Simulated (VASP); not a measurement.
# Ga5P6 in VASP: relaxation of the atoms with PBE

Aim: the relaxation of the atoms of Ga5P6 with PBE.

Program: VASP 6.6.1. These are calculated values, not measurements. Logs are shortened: lines on timing, memory, paths and dates and some standing lists are left out, and cuts for length are marked.

**1. The cell of the first run**

The cell holds a slab with vacuum, 11 atoms: a = 3.854 Å, b = 3.854 Å, c = 30.626 Å, α = 90.00°, β = 90.00°, γ = 90.00°.

**2. Relaxation of the atoms, PBE**

Contents of INCAR:

```
ALGO = Normal
DIPOL = 0.5 0.5 0.500
EDIFF = 1E-6
EDIFFG = -0.04
ENCUT = 520
GGA = PE
IBRION = 2
IDIPOL = 3
ISIF = 2
ISMEAR = 0
KPAR = 2
LASPH = T
LCHARG = F
LDIPOL = T
LREAL = F
LWAVE = F
NELM = 60
NSW = 60
PREC = Accurate
SIGMA = 0.05
```

Contents of KPOINTS:

```
k-points
0
Gamma
  7 7 1
```

Contents of POSCAR:

```
Ga5P6
1.0
    3.8540855100      0.0000000000      0.0000000000
    0.0000000000      3.8540855100      0.0000000000
    0.0000000000      0.0000000000     30.6262501432
P Ga
6 5
Selective dynamics
Direct
    0.0000000000      0.5000000000      0.2775396910  F F F
    0.5000000000      0.0000000000      0.3665238166  F F F
    0.0000000000      0.5000000000      0.4555079423  F F F
    0.5000000000      0.0000000000      0.5444920577  T T T
    0.0000000000      0.5000000000      0.6334761834  T T T
    0.5000000000      0.0000000000      0.7224603090  T T T
    0.5000000000      0.5000000000      0.3220317590  F F F
    0.0000000000      0.0000000000      0.4110158743  F F F
    0.5000000000      0.5000000000      0.5000000000  T T T
    0.0000000000      0.0000000000      0.5889841257  T T T
    0.5000000000      0.5000000000      0.6779682410  T T T
```

Potentials or basis: VASP PAW PBE potentials, release 64 (P, Ga_d).

On the command line:

```bash
> cat potpaw_PBE.64/P/POTCAR potpaw_PBE.64/Ga_d/POTCAR > POTCAR
> mpirun -np 2 vasp_std > vasp.out
```

OUTCAR:

```text
EDIFF = 1E-6
   EDIFFG = -0.04
   ENCUT = 520
   GGA = PE
   IBRION = 2
   ISIF = 2
   ISMEAR = 0
   LASPH = T
   LREAL = F
   NELM = 60
   NSW = 60
   PREC = Accurate

 ion  position               nearest neighbor table
   1  0.000  0.500  0.278-   7 2.36   7 2.36
   2  0.500  0.000  0.367-   7 2.36   7 2.36   8 2.36   8 2.36
   3  0.000  0.500  0.456-   9 2.36   9 2.36   8 2.36   8 2.36
   4  0.500  0.000  0.544-   9 2.36   9 2.36  10 2.36  10 2.36
   5  0.000  0.500  0.633-  11 2.36  11 2.36  10 2.36  10 2.36
   6  0.500  0.000  0.722-  11 2.36  11 2.36
   7  0.500  0.500  0.322-   2 2.36   2 2.36   1 2.36   1 2.36
   8  0.000  0.000  0.411-   2 2.36   2 2.36   3 2.36   3 2.36
   9  0.500  0.500  0.500-   3 2.36   4 2.36   4 2.36   3 2.36
  10  0.000  0.000  0.589-   5 2.36   5 2.36   4 2.36   4 2.36
  11  0.500  0.500  0.678-   5 2.36   5 2.36   6 2.36   6 2.36

  LATTYP: Found a simple tetragonal cell.
 ALAT       =     3.8540855100
 C/A-ratio  =     7.9464376345

  Lattice vectors:

 A1 = (   3.8540855100,   0.0000000000,   0.0000000000)
 A2 = (   0.0000000000,   3.8540855100,   0.0000000000)
 A3 = (   0.0000000000,   0.0000000000,  30.6262501432)

Analysis of symmetry for initial positions (statically):
=====================================================================
 Subroutine PRICEL returns:
 Original cell was already a primitive cell.

 Routine SETGRP: Setting up the symmetry group for a
 simple tetragonal supercell.

 Subroutine GETGRP returns: Found  8 space group operations
 (whereof  8 operations were pure point group operations)
 out of a pool of 16 trial point group operations.

The static configuration has the point symmetry D_2d.

Analysis of symmetry for dynamics (positions and initial velocities):
=====================================================================
 Subroutine PRICEL returns:
 Original cell was already a primitive cell.

 Routine SETGRP: Setting up the symmetry group for a
 simple tetragonal supercell.

 Subroutine GETGRP returns: Found  8 space group operations
 (whereof  8 operations were pure point group operations)
 out of a pool of 16 trial point group operations.

The dynamic configuration has the point symmetry D_2d.

Analysis of constrained symmetry for selective dynamics:
=====================================================================
 Subroutine PRICEL returns:
 Original cell was already a primitive cell.

 Routine SETGRP: Setting up the symmetry group for a
 simple tetragonal supercell.

 Subroutine GETGRP returns: Found  4 space group operations
 (whereof  4 operations were pure point group operations)
 out of a pool of 16 trial point group operations.

The constrained configuration has the point symmetry C_2v.

 Subroutine INISYM returns: Found  4 space group operations
 (whereof  4 operations are pure point group operations),
 and found     1 'primitive' translations

----------------------------------------------------------------------------------------

                                     Primitive cell

  volume of cell :     454.9216

  direct lattice vectors                    reciprocal lattice vectors
     3.854085510  0.000000000  0.000000000     0.259464923  0.000000000  0.000000000
     0.000000000  3.854085510  0.000000000     0.000000000  0.259464923  0.000000000
     0.000000000  0.000000000 30.626250143     0.000000000  0.000000000  0.032651728

  length of vectors
     3.854085510  3.854085510 30.626250143     0.259464923  0.259464923  0.032651728

  position of ions in fractional coordinates (direct lattice)
     0.000000000  0.500000000  0.277539691
     0.500000000  0.000000000  0.366523817
     0.000000000  0.500000000  0.455507942
     0.500000000  0.000000000  0.544492058
     0.000000000  0.500000000  0.633476183
     0.500000000  0.000000000  0.722460309
     0.500000000  0.500000000  0.322031759
     0.000000000  0.000000000  0.411015874
     0.500000000  0.500000000  0.500000000
     0.000000000  0.000000000  0.588984126
     0.500000000  0.500000000  0.677968241
[... 76 lines left out ...]
   NELM   =     60;   NELMIN=  2; NELMDL= -5     # of ELM steps
   EDIFF  = 0.1E-05   stopping-criterion for ELM
   LREAL  =      F    real-space projection
   EDIFFG = -.4E-01   stopping-criterion for IOM
   NSW    =     60    number of steps for IOM
   IBRION =      2    ionic relax: 0-MD 1-quasi-New 2-CG
   NFREE  =      1    steps in history (QN), initial steepest desc. (CG)
   ISIF   =      2    stress and relaxation
   ISYM   =      2    0-nonsym 1-usesym 2-fastsym
   POTIM  = 0.5000    time-step for ionic-motion
   TEBEG  =    0.0;   TEEND  =   0.0 temperature during run
   PSTRESS=    0.0 pullay stress
   NELECT =      95.0000    total number of electrons
   NUPDOWN=      -1.0000    fix difference up-down
   EMIN   =  10.00;   EMAX   =-10.00  energy-range for DOS
   EFERMI =   0.00;   METHOD = LEGACY
   ISMEAR =     0;   SIGMA  =   0.05  broadening in eV -4-tet -1-fermi 0-gaus
   EFERMI_NEDOS =   21; number of points for ismear=-14 and -15
   IALGO  =     38    algorithm
   IMIX   =      4    mixing-type and parameters
     AMIX     =   0.40;   BMIX     =  1.00
     AMIX_MAG =   1.60;   BMIX_MAG =  1.00
  volume/ion in A,a.u.               =      41.36       279.09
  Fermi-wavevector in a.u.,A,eV,Ry     =   0.971264  1.835422 12.835101  0.943353
  Thomas-Fermi vector in A             =   2.101467
   LORBIT       =      0    0 simple, 1 ext, 2 COOP (PROOUT), +10 PAW based schemes
   GGA     = PE    functional components
   LHFCALC =     F    Hartree Fock is set to
   AEXX    =    0.0000 exact exchange contribution
   IVDW    =     0    specifies the selected vdW correction
   LEPSILON=     F    determine dielectric tensor
   LRPA    =     F    only Hartree local field effects (RPA)
 conjugate gradient relaxation of ions
 non-spin polarized calculation
 Gauss-broadening in eV      SIGMA  =   0.05
  energy-cutoff  :      520.00
  volume of cell :      454.92
 maximum number of plane-waves:     12278
 NGX is ok and might be reduce to    30

--------------------------------------- Ionic step        1  -------------------------------------------

 number of electron      95.0000016 magnetization

 Free energy of the ion-electron system (eV)
  ---------------------------------------------------
  ext. energy  EPLUGINS =         0.00000000
  ---------------------------------------------------
  free energy    TOTEN  =       -47.26934002 eV

  energy without entropy =      -47.25916984  energy(sigma->0) =      -47.26425493

------------------------ aborting loop because EDIFF is reached ----------------------------------------

  FORCE on cell =-STRESS in cart. coord.  units (eV):
  Direction    XX          YY          ZZ          XY          YZ          ZX
  --------------------------------------------------------------------------------------
  -------------------------------------------------------------------------------------
  Total        0.1049527      0.1050203      2.8850798      0.0000000      0.0000000      0.0000000
  in kB        0.3696304      0.3698686     10.1608933      0.0000000      0.0000000      0.0000000
  external PRESSURE =       3.6334641 kB  Pullay stress =       0.0000000 kB
[... 116 lines left out ...]
  FREE ENERGIE OF THE ION-ELECTRON SYSTEM (eV)
  ---------------------------------------------------
  free  energy   TOTEN  =       -47.2775150678 eV

  energy  without entropy=      -47.2669536273  energy(sigma->0) =      -47.27223435

[... ionic steps 4 to 14 ...]

--------------------------------------- Ionic step       15  -------------------------------------------

 number of electron      95.0000016 magnetization

------------------------ aborting loop because EDIFF is reached ----------------------------------------
[... 42 lines left out ...]
 number of electron      95.0000016 magnetization

------------------------ aborting loop because EDIFF is reached ----------------------------------------

 vacuum level on the upper side and lower side of the slab       (xc-potential included)        -0.090        -0.098

  FORCE on cell =-STRESS in cart. coord.  units (eV):
  Direction    XX          YY          ZZ          XY          YZ          ZX
  --------------------------------------------------------------------------------------
  -------------------------------------------------------------------------------------
  Total       -1.1737699     -0.3635325      1.0332926      0.0000000      0.0000000      0.0000000
  in kB       -4.1338722     -1.2803163      3.6391283      0.0000000      0.0000000      0.0000000
  external PRESSURE =      -0.5916867 kB  Pullay stress =       0.0000000 kB
[... 26 lines left out ...]
  FREE ENERGIE OF THE ION-ELECTRON SYSTEM (eV)
  ---------------------------------------------------
  free  energy   TOTEN  =       -47.2946321748 eV

  energy  without entropy=      -47.2845145964  energy(sigma->0) =      -47.28957339

 dipolmoment           0.000000      0.000000     -0.000051 electrons x Angstroem

--------------------------------------- Ionic step       17  -------------------------------------------

 number of electron      95.0000015 magnetization

 dipolmoment           0.000000      0.000000      0.001121 electrons x Angstroem

 Free energy of the ion-electron system (eV)
  ---------------------------------------------------
  ext. energy  EPLUGINS =         0.00000000
  ---------------------------------------------------
  free energy    TOTEN  =       -47.29514739 eV

  energy without entropy =      -47.28505325  energy(sigma->0) =      -47.29010032

 E-fermi :  -1.0376     XC(G=0):  -5.3894

 val. band max:       -1.0521340511   @ k =  -0.2857   0.4286   0.0000
 cond. band min:      -1.0323958531   @ k =   0.1429   0.0000   0.0000
 fundamental gap:      0.0197381979
 Fermi energy:        -1.0375673976

 k-point     1 :       0.0000    0.0000    0.0000
  band No.  band energies     occupation
      1     -15.6404      2.00000
      2     -15.5601      2.00000
      3     -15.5415      2.00000
      4     -15.5414      2.00000
      5     -15.5033      2.00000
      6     -15.4884      2.00000
[... 949 lines left out ...]
     56       2.8628      0.00000
     57       3.0319      0.00000

------------------------ aborting loop because EDIFF is reached ----------------------------------------

 vacuum level on the upper side and lower side of the slab       (xc-potential included)         0.001        -0.013

  FORCE on cell =-STRESS in cart. coord.  units (eV):
  Direction    XX          YY          ZZ          XY          YZ          ZX
  --------------------------------------------------------------------------------------
  -------------------------------------------------------------------------------------
  Total       -1.1558349     -0.3393349      1.0343212      0.0000000      0.0000000      0.0000000
  in kB       -4.0707071     -1.1950956      3.6427509      0.0000000      0.0000000      0.0000000
  external PRESSURE =      -0.5410172 kB  Pullay stress =       0.0000000 kB
[... 26 lines left out ...]
  FREE ENERGIE OF THE ION-ELECTRON SYSTEM (eV)
  ---------------------------------------------------
  free  energy   TOTEN  =       -47.2951473895 eV

  energy  without entropy=      -47.2850532482  energy(sigma->0) =      -47.29010032

 reached required accuracy - stopping structural energy minimisation

 vacuum level on the upper side and lower side of the slab         5.243         5.229
```

Wall time 50 min (2 MPI ranks of Intel Xeon Platinum 8488C (Sapphire Rapids), shared host); peak memory 0.73 GiB.

What came out:

```
Free energy               : -47.2951 eV
Energy gained by relaxing : 2.3 meV/atom
Ionic steps               : 17
Band gap on the k mesh    : zero (an odd number of electrons rules out a gap without spin polarisation)
```

The path:
```csv
step,energy change (eV),largest force on free atoms (eV/Å),pressure (GPa)
1,0.0000,0.3859,0.36
2,-0.0072,0.1769,0.37
3,-0.0082,0.1019,0.37
4,-0.0093,0.0852,0.36
5,-0.0114,0.1119,0.33
6,-0.0101,0.2577,0.26
7,-0.0118,0.1529,0.30
8,-0.0124,0.1494,0.30
9,-0.0141,0.1406,0.27
10,-0.0171,0.1252,0.22
11,-0.0213,0.0927,0.11
12,-0.0225,0.1646,-0.09
13,-0.0232,0.1097,-0.02
14,-0.0245,0.0609,-0.03
15,-0.0253,0.0559,-0.06
16,-0.0253,0.0592,-0.06
17,-0.0258,0.0275,-0.05
```

Final structure:
```
P Ga
1.0
     3.85409    0.00000    0.00000
     0.00000    3.85409    0.00000
     0.00000    0.00000   30.62625
P Ga
6 5
Cartesian
  0.0000 1.9270 8.5000
  1.9270 0.0000 11.2252
  0.0000 1.9270 13.9505
  1.9270 0.0000 16.7374
  0.0000 1.9270 19.5043
  1.9270 0.0000 22.2872
  1.9270 1.9270 9.8626
  0.0000 0.0000 12.5879
  1.9270 1.9270 15.3493
  0.0000 0.0000 18.1351
  1.9270 1.9270 20.9326
```

Caveat: an odd number of electrons without spin polarisation forces a metal; a magnetic or distorted state may lie lower.
